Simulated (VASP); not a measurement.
# Al15N16 (a cell with a defect) in VASP: single point with r2SCAN

Aim: the single point of Al15N16 (a cell with a defect) with r2SCAN.

Everything below comes from runs of VASP 6.6.1. Logs are shortened: lines on timing, memory, paths and dates and some standing lists are left out, and cuts for length are marked.

### Step 1. The cell of the first run

The cell holds a defect, 31 atoms: a = 6.260 Å, b = 6.260 Å, c = 10.036 Å, α = 90.00°, β = 90.00°, γ = 120.00°.

### Step 2. Single point, r2SCAN

The input, POSCAR:

```
Al15N16
1.0
    6.2604124000      0.0000000600      0.0000000000
   -3.1302062500      5.4216761500      0.0000000000
    0.0000000000      0.0000000000     10.0361163400
Al N
15 16
Direct
    0.2399817600      0.2303612600      0.3285602300
    0.3350795300      0.1682685300      0.7359570200
    0.1647376500      0.3370495000      0.9960209000
    0.3248345500      0.6919991700      0.2483595800
    0.1822851000      0.8146224700      0.4986933000
    0.3331887400      0.6596549000      0.7510223300
    0.1646501300      0.8468597200      1.0073661400
    0.8047438200      0.1739218100      0.2453207600
    0.6915233500      0.3213076500      0.4971811200
    0.8431825200      0.1688566000      0.7512490600
    0.6561445900      0.3373495200      1.0060507100
    0.8260227100      0.6706598600      0.2502213900
    0.6726411500      0.8279156700      0.4937464500
    0.8373793700      0.6653924500      0.7482542200
    0.6622288200      0.8380892000      0.9997708200
    0.3584233500      0.1480519400      0.4658532100
    0.1479738400      0.3516835600      0.1850988500
    0.3316202500      0.1704112200      0.9364136900
    0.1698854300      0.3329066400      0.7128562200
    0.3492309500      0.6618035200      0.4294529300
    0.1525096300      0.8488667900      0.1929866500
    0.3295855300      0.6786364900      0.9436785900
    0.1700614000      0.8235526200      0.6916060900
    0.8476690800      0.1531479600      0.4266342500
    0.6546507200      0.3480063600      0.1903669600
    0.8230986600      0.1708165000      0.9433630700
    0.6801874300      0.3324365500      0.6909603200
    0.8429615600      0.6604762000      0.4418980900
    0.6590728800      0.8388580800      0.1853020800
    0.8290107500      0.6731053700      0.9381036500
    0.6710640900      0.8315426700      0.6904644800
```

The input, INCAR.step1:

```
SYSTEM = Al15N16
  PREC = Accurate
  ENCUT = 580
  ISMEAR = -1
  SIGMA = 0.01
  LREAL = Auto
  LASPH = .True.
  NELM = 120
  NELECT = 128.0
  NBANDS = 84
  GGA = PE
  ALGO = Normal
  EDIFF = 1E-5
  LWAVE = .True.
  LCHARG = .False.
  GGA_COMPAT = .False.
```

The input, INCAR.step2:

```
SYSTEM = Al15N16
  PREC = Accurate
  ENCUT = 580
  EDIFF = 1E-6
  ISMEAR = -1
  SIGMA = 0.01
  LREAL = Auto
  LASPH = .True.
  NELM = 120
  ALGO = Normal
  ISIF = 2
  LWAVE = .False.
  LCHARG = .False.
  METAGGA = R2SCAN
  LMIXTAU = .True.
  NELECT = 128.0
  NBANDS = 84
  ISTART = 1
  GGA_COMPAT = .False.
```

The input, KPOINTS:

```
Automatic mesh
0
Gamma
  1 1 1
  0.25 0.25 0.25
```

Potentials or basis: VASP PAW PBE potentials, release 64 (Al, N).

The run is started by

```bash
> cat potpaw_PBE.64/Al/POTCAR potpaw_PBE.64/N/POTCAR > POTCAR
> cp INCAR.step1 INCAR
> mpirun -np 1 vasp_std > vasp.out
> cp INCAR.step2 INCAR
> mpirun -np 1 vasp_std > vasp.out
```

OUTCAR:

```text
SYSTEM = Al15N16
   PREC = Accurate
   ENCUT = 580
   EDIFF = 1E-6
   ISMEAR = -1
   LREAL = Auto
   LASPH = .True.
   NELM = 120
   ISIF = 2
   METAGGA = R2SCAN
   NELECT = 128.0
   ISTART = 1

 ion  position               nearest neighbor table
   1  0.240  0.230  0.329-  16 1.76  17 1.85  24 2.46  21 2.56   8 2.70   4 2.78   5 2.98   9 3.09
                            12 3.25
   2  0.335  0.168  0.736-  19 1.80  23 1.92  27 1.93  18 2.01   5 3.06   9 3.08  10 3.09   6 3.09
                            14 3.13  14 3.13   6 3.18  10 3.18   3 3.19  11 3.22   7 3.23
   3  0.165  0.337  0.996-  18 1.90  17 1.91  22 1.93  26 1.93  10 3.01   6 3.02   7 3.07  11 3.08
                            15 3.13  15 3.14   8 3.17   4 3.18  11 3.19   2 3.19   7 3.19
   4  0.325  0.692  0.248-  20 1.84  21 1.87  29 1.92  17 1.95   1 2.78   5 2.90   7 2.96   8 3.01
                            12 3.06  15 3.10  13 3.11   3 3.18  12 3.21   8 3.25
   5  0.182  0.815  0.499-  16 1.84  20 1.87  28 1.93  23 1.94   4 2.90   1 2.98   6 3.03  13 3.03
                             2 3.06   9 3.08  14 3.13  12 3.16   9 3.18  13 3.23
   6  0.333  0.660  0.751-  19 1.81  23 1.87  31 1.93  22 1.94   3 3.02   5 3.03  15 3.07  10 3.07
                             2 3.09  14 3.12  14 3.14  13 3.17   2 3.18  10 3.19   7 3.22
   7  0.165  0.847  0.007-  21 1.86  18 1.89  22 1.92  30 1.95   4 2.96  12 3.05   3 3.07  11 3.07
                            15 3.12  15 3.14  14 3.15  11 3.19   3 3.19   6 3.22   2 3.23
   8  0.805  0.174  0.245-  25 1.84  24 1.85  29 1.92  17 1.96   1 2.70   9 2.90  11 2.94   4 3.01
                            12 3.05  15 3.07  13 3.13   3 3.17  12 3.22   4 3.25
   9  0.692  0.321  0.497-  16 1.83  24 1.90  28 1.92  27 1.95   8 2.90  13 3.03  10 3.04   5 3.08
                             2 3.08   1 3.09  12 3.13  14 3.14   5 3.18  13 3.23
  10  0.843  0.169  0.751-  19 1.81  27 1.87  31 1.93  26 1.93   3 3.01   9 3.04   6 3.07  15 3.07
                             2 3.09  14 3.13  14 3.13  13 3.18   2 3.18   6 3.19  11 3.20
  11  0.656  0.337  0.006-  25 1.85  18 1.89  26 1.91  30 1.94   8 2.94  12 3.04   7 3.07   3 3.08
                            15 3.12  14 3.14  15 3.15   3 3.19   7 3.19  10 3.20   2 3.22
  12  0.826  0.671  0.250-  25 1.85  21 1.86  28 1.93  29 1.93  13 2.97  11 3.04   8 3.05   7 3.05
                             4 3.06  15 3.09   9 3.13   5 3.16   4 3.21   8 3.22   1 3.25
  13  0.673  0.828  0.494-  20 1.87  24 1.89  28 1.90  31 1.97  12 2.97   5 3.03   9 3.03  14 3.11
                             4 3.11   8 3.13   6 3.17  10 3.18   9 3.23   5 3.23
  14  0.837  0.665  0.748-  23 1.89  31 1.89  27 1.90  30 1.91  13 3.11   6 3.12  10 3.13   5 3.13
                             2 3.13  10 3.13   2 3.13   6 3.14   9 3.14  11 3.14   7 3.15  15 3.15
  15  0.662  0.838  1.000-  29 1.86  22 1.89  26 1.89  30 1.90   8 3.07   6 3.07  10 3.07  12 3.09
                             4 3.10  11 3.12   7 3.12   3 3.13   3 3.14   7 3.14  11 3.15  14 3.15
  16  0.358  0.148  0.466-   1 1.76   9 1.83   5 1.84
  17  0.148  0.352  0.185-   1 1.85   3 1.91   4 1.95   8 1.96
  18  0.332  0.170  0.936-  11 1.89   7 1.89   3 1.90   2 2.01
  19  0.170  0.333  0.713-   2 1.80   6 1.81  10 1.81
  20  0.349  0.662  0.429-   4 1.84   5 1.87  13 1.87
  21  0.153  0.849  0.193-  12 1.86   7 1.86   4 1.87   1 2.56
  22  0.330  0.679  0.944-  15 1.89   7 1.92   3 1.93   6 1.94
  23  0.170  0.824  0.692-   6 1.87  14 1.89   2 1.92   5 1.94
  24  0.848  0.153  0.427-   8 1.85  13 1.89   9 1.90   1 2.46
  25  0.655  0.348  0.190-   8 1.84  12 1.85  11 1.85
  26  0.823  0.171  0.943-  15 1.89  11 1.91   3 1.93  10 1.93
  27  0.680  0.332  0.691-  10 1.87  14 1.90   2 1.93   9 1.95
  28  0.843  0.660  0.442-  13 1.90   9 1.92   5 1.93  12 1.93
  29  0.659  0.839  0.185-  15 1.86   8 1.92   4 1.92  12 1.93
  30  0.829  0.673  0.938-  15 1.90  14 1.91  11 1.94   7 1.95
  31  0.671  0.832  0.690-  14 1.89  10 1.93   6 1.93  13 1.97

  LATTYP: Found a hexagonal cell.
 ALAT       =     6.2604124000
 C/A-ratio  =     1.6031078624

  Lattice vectors:

 A1 = (   6.2604124000,   0.0000000600,   0.0000000000)
 A2 = (  -3.1302062500,   5.4216761500,   0.0000000000)
 A3 = (   0.0000000000,   0.0000000000,  10.0361163400)

Analysis of symmetry for initial positions (statically):
=====================================================================
 Subroutine PRICEL returns:
 Original cell was already a primitive cell.

 Routine SETGRP: Setting up the symmetry group for a
 hexagonal supercell.

 Subroutine GETGRP returns: Found  1 space group operations
 (whereof  1 operations were pure point group operations)
 out of a pool of 24 trial point group operations.

The static configuration has the point symmetry C_1 .

Analysis of symmetry for dynamics (positions and initial velocities):
=====================================================================
 Subroutine PRICEL returns:
 Original cell was already a primitive cell.

 Routine SETGRP: Setting up the symmetry group for a
 hexagonal supercell.

 Subroutine GETGRP returns: Found  1 space group operations
 (whereof  1 operations were pure point group operations)
 out of a pool of 24 trial point group operations.

The dynamic configuration has the point symmetry C_1 .
[... 103 lines left out ...]

  Shift w.r.t. Gamma in fractional coordinates (k-lattice)
     0.250000000  0.250000000  0.250000000

 Subroutine IBZKPT returns following result:
 ===========================================

 Found      6 irreducible k-points:

 Following reciprocal coordinates:
            Coordinates               Weight
  0.250000  0.250000  0.250000      2.000000
 -0.250000  0.500000  0.250000      2.000000
  0.500000  0.250000  0.250000      2.000000
 -0.250000 -0.250000  0.250000      2.000000
  0.250000  0.500000  0.250000      2.000000
  0.500000 -0.250000  0.250000      2.000000
   k-points           NKPTS =      6   k-points in BZ     NKDIM =      6   number of bands    NBANDS=     84
   number of dos      NEDOS =    301   number of ions     NIONS =     31
   total plane-waves  NPLWV = 200000
   dimension x,y,z NGX =    50 NGY =   50 NGZ =   80
   dimension x,y,z NGXF=   100 NGYF=  100 NGZF=  160
   ions per type =              15  16
   NGX,Y,Z   is equivalent  to a cutoff of  13.28, 13.28, 13.25 a.u.
   NGXF,Y,Z  is equivalent  to a cutoff of  26.56, 26.56, 26.50 a.u.
 SYSTEM =  Al15N16
   PREC   = accura    normal or accurate (medium, high low for compatibility)
   ISTART =      1    job   : 0-new  1-cont  2-samecut
   ICHARG =      0    charge: 1-file 2-atom 10-const
   ISPIN  =      1    spin polarized calculation?
   LNONCOLLINEAR =      F non collinear calculations
   LSORBIT =      F    spin-orbit coupling
   LASPH  =      T    aspherical Exc in radial PAW
   ENCUT  =  580.0 eV  42.63 Ry    6.53 a.u.  12.29 12.29 19.71*2*pi/ulx,y,z
   NELM   =    120;   NELMIN=  2; NELMDL=  0     # of ELM steps
   EDIFF  = 0.1E-05   stopping-criterion for ELM
   LREAL  =      T    real-space projection
   EDIFFG = 0.1E-04   stopping-criterion for IOM
   NSW    =      0    number of steps for IOM
   IBRION =     -1    ionic relax: 0-MD 1-quasi-New 2-CG
   NFREE  =      0    steps in history (QN), initial steepest desc. (CG)
   ISIF   =      2    stress and relaxation
   ISYM   =      2    0-nonsym 1-usesym 2-fastsym
   POTIM  = 0.5000    time-step for ionic-motion
   TEBEG  =    0.0;   TEEND  =   0.0 temperature during run
   PSTRESS=    0.0 pullay stress
   NELECT =     128.0000    total number of electrons
   NUPDOWN=      -1.0000    fix difference up-down
   EMIN   =  10.00;   EMAX   =-10.00  energy-range for DOS
   EFERMI =   0.00;   METHOD = LEGACY
   ISMEAR =    -1;   SIGMA  =   0.01  broadening in eV -4-tet -1-fermi 0-gaus
   EFERMI_NEDOS =   21; number of points for ismear=-14 and -15
   IALGO  =     38    algorithm
   IMIX   =      4    mixing-type and parameters
     AMIX     =   0.40;   BMIX     =  1.00
     AMIX_MAG =   1.60;   BMIX_MAG =  1.00
  volume/ion in A,a.u.               =      10.99        74.15
  Fermi-wavevector in a.u.,A,eV,Ry     =   1.181347  2.232422 18.988023  1.395580
  Thomas-Fermi vector in A             =   2.317622
   LORBIT       =      0    0 simple, 1 ext, 2 COOP (PROOUT), +10 PAW based schemes
   METAGGA = R2SCAN    functional components
   LHFCALC =     F    Hartree Fock is set to
   AEXX    =    0.0000 exact exchange contribution
   IVDW    =     0    specifies the selected vdW correction
   LEPSILON=     F    determine dielectric tensor
   LRPA    =     F    only Hartree local field effects (RPA)
 non-spin polarized calculation
  energy-cutoff  :      580.00
  volume of cell :      340.65
 maximum number of plane-waves:     10798
 NGX is ok and might be reduce to    50

 number of electron     128.0000001 magnetization

 Free energy of the ion-electron system (eV)
  ---------------------------------------------------
  ext. energy  EPLUGINS =         0.00000000
  ---------------------------------------------------
  free energy    TOTEN  =      -272.78806506 eV

  energy without entropy =     -272.78806506  energy(sigma->0) =     -272.78806506

 E-fermi :   6.4867     XC(G=0): -11.2739

 val. band max:        6.2228836014   @ k =   0.2500   0.2500   0.2500
 cond. band min:      10.8338346442   @ k =  -0.2500  -0.2500   0.2500
 fundamental gap:      4.6109510428
 Fermi energy:         6.4866502623

 k-point     1 :       0.2500    0.2500    0.2500
  band No.  band energies     occupation
      1     -10.3043      2.00000
      2      -9.7380      2.00000
      3      -9.7253      2.00000
      4      -9.6066      2.00000
      5      -9.2013      2.00000
      6      -9.1329      2.00000
[... 463 lines left out ...]
     75      12.9933      0.00000
     76      13.0793      0.00000
 [bands above 76 left out]

------------------------ aborting loop because EDIFF is reached ----------------------------------------

  FORCE on cell =-STRESS in cart. coord.  units (eV):
  Direction    XX          YY          ZZ          XY          YZ          ZX
  --------------------------------------------------------------------------------------
  -------------------------------------------------------------------------------------
  Total       14.5112917     17.3210971     23.5738162      2.0541386     -4.5524901      8.3034948
  in kB       68.2518533     81.4673847    110.8761838      9.6613568    -21.4120077     39.0543392
  external PRESSURE =      86.8651406 kB  Pullay stress =       0.0000000 kB

 VOLUME and BASIS-vectors are now :
 -----------------------------------------------------------------------------
  energy-cutoff  :      580.00
  volume of cell :      340.65
      direct lattice vectors                 reciprocal lattice vectors
     6.260412400  0.000000060  0.000000000     0.159733885  0.092222403  0.000000000
    -3.130206250  5.421676150  0.000000000    -0.000000002  0.184444804  0.000000000
     0.000000000  0.000000000 10.036116340     0.000000000  0.000000000  0.099640136

 POSITION                                       TOTAL-FORCE (eV/Angst)
 -----------------------------------------------------------------------------------
      0.78131      1.24894      3.29747        -0.034122      0.069343     -0.000946
      1.57102      0.91230      7.38615         0.109084     -0.063828     -0.030885
     -0.02371      1.82737      9.99618        -0.114350      0.065226      0.061324
     -0.13250      3.75180      2.49257         0.098544     -0.151741      0.027278
     -1.40876      4.41662      5.00494        -0.082011      0.139848      0.026386
      0.02104      3.57644      7.53735         0.083010     -0.150000      0.002990
[... 23 lines left out ...]
      3.08299      3.64936      9.41492         0.147644     -0.072613      0.066372
      1.59824      4.50836      6.92958        -0.170204      0.102528     -0.116302
 -----------------------------------------------------------------------------------
    total drift:                               -0.005807      0.002481      0.006012

  FREE ENERGIE OF THE ION-ELECTRON SYSTEM (eV)
  ---------------------------------------------------
  free  energy   TOTEN  =      -272.7880650639 eV

  energy  without entropy=     -272.7880650639  energy(sigma->0) =     -272.78806506
```

Run time: 19 min. Hardware: 1 thread of Intel Xeon 8481C, shared host; peak memory 0.58 GiB.

What came out:

- Free energy: -272.7881 eV
- Largest force: 0.423 eV/Å

Forces on the atoms (eV/Å):
```
Al  -0.034  0.069 -0.001
Al   0.109 -0.064 -0.031
Al  -0.114  0.065  0.061
Al   0.099 -0.152  0.027
Al  -0.082  0.140  0.026
Al   0.083 -0.150  0.003
Al  -0.116  0.094 -0.031
Al   0.179 -0.008  0.049
Al  -0.188  0.019  0.017
Al   0.171  0.002 -0.002
Al  -0.152  0.039  0.006
Al   0.124 -0.089  0.025
Al  -0.112  0.083  0.042
Al   0.163 -0.099  0.013
Al  -0.120  0.066  0.051
N    0.270 -0.223 -0.237
N   -0.208  0.117  0.170
N    0.191 -0.106  0.176
N   -0.250  0.140  0.204
N    0.083  0.200 -0.011
N   -0.137 -0.168 -0.073
N    0.223 -0.117 -0.059
N   -0.192  0.096  0.022
N   -0.117 -0.219 -0.018
N    0.123  0.206 -0.117
N    0.214 -0.129 -0.060
N   -0.166  0.121  0.032
N    0.136 -0.070 -0.214
N   -0.155  0.107 -0.022
N    0.148 -0.073  0.066
N   -0.170  0.103 -0.116
```

Caveat: the k points lie up to 0.58 Å⁻¹ apart; the cell carries a net charge on a neutralising background, which shifts energy and pressure; the cell is charged against a uniform background, so pressure and absolute levels hang on convention; the PAW data sets were made with another functional, which shifts forces and pressure a little.
